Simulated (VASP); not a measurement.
Wanted: the native input for a VASP 6.6.1 run.

```
Task                   : relaxation of volume and atoms at fixed shape
Functional             : PBEsol
Potentials or basis    : VASP PAW PBE potentials, release 64 (Al, Pd)
Cutoff                 : 500 eV
k mesh                 : 11 × 11 × 11
Occupations            : methfessel-paxton, width 0.1 eV
Spin                   : no spin polarisation
Dipole correction      : no
Further INCAR settings : ALGO = Normal; EDIFF = 1e-07; IBRION = 2; EDIFFG = -0.01; NSW = 50; ISIF = 8
```

The structure of Al3Pd lies in POSCAR:

```
Al3Pd
1.0
    3.9469100000      0.0000000000      0.0000000000
    0.0000000000      3.9469100000      0.0000000000
    0.0000000000      0.0000000000      3.9469100000
Al Pd
3 1
Direct
    0.0000000000      0.5000000000      0.5000000000
    0.5000000000      0.0000000000      0.5000000000
    0.5000000000      0.5000000000      0.0000000000
    0.0000000000      0.0000000000      0.0000000000
```

One way to write it, as run:

INCAR

```
SYSTEM = Al3Pd
PREC = Accurate
ENCUT = 500
EDIFF = 1E-7
ISMEAR = 1
SIGMA = 0.1
LREAL = .FALSE.
LASPH = .TRUE.
NELM = 120
ALGO = Normal
ISIF = 8
LWAVE = .FALSE.
LCHARG = .FALSE.
GGA = PS
IBRION = 2
NSW = 50
EDIFFG = -0.01
GGA_COMPAT = .FALSE.
NELMIN = 4
```

KPOINTS

```
Automatic mesh
0
G
  11 11 11
  0 0 0
```

Potentials or basis: VASP PAW PBE potentials, release 64 (Al, Pd).

Command:

```bash
$ cat potpaw_PBE.64/Al/POTCAR potpaw_PBE.64/Pd/POTCAR > POTCAR
$ mpirun -np 1 vasp_std > vasp.out
```

Results of the run:

* Relaxed volume: 15.12 Å³/atom
* Relaxed cell: a = 3.925 Å, b = 3.925 Å, c = 3.925 Å, α = 90.00°, β = 90.00°, γ = 90.00°
* Space group after relaxing (to 0.1 Å): Pm-3m (No. 221)
* Energy gained by relaxing: 1.5 meV/atom
* Ionic steps: 3
* Pressure after relaxing: 0.0 GPa

Caveat: the highest band is partly filled, so the run has too few bands; the PAW data sets were made with another functional, which shifts forces and pressure a little.

It took 3.1 min on 1 thread of Intel Xeon 8481C, with other jobs on the host, peak memory 0.2 GiB.
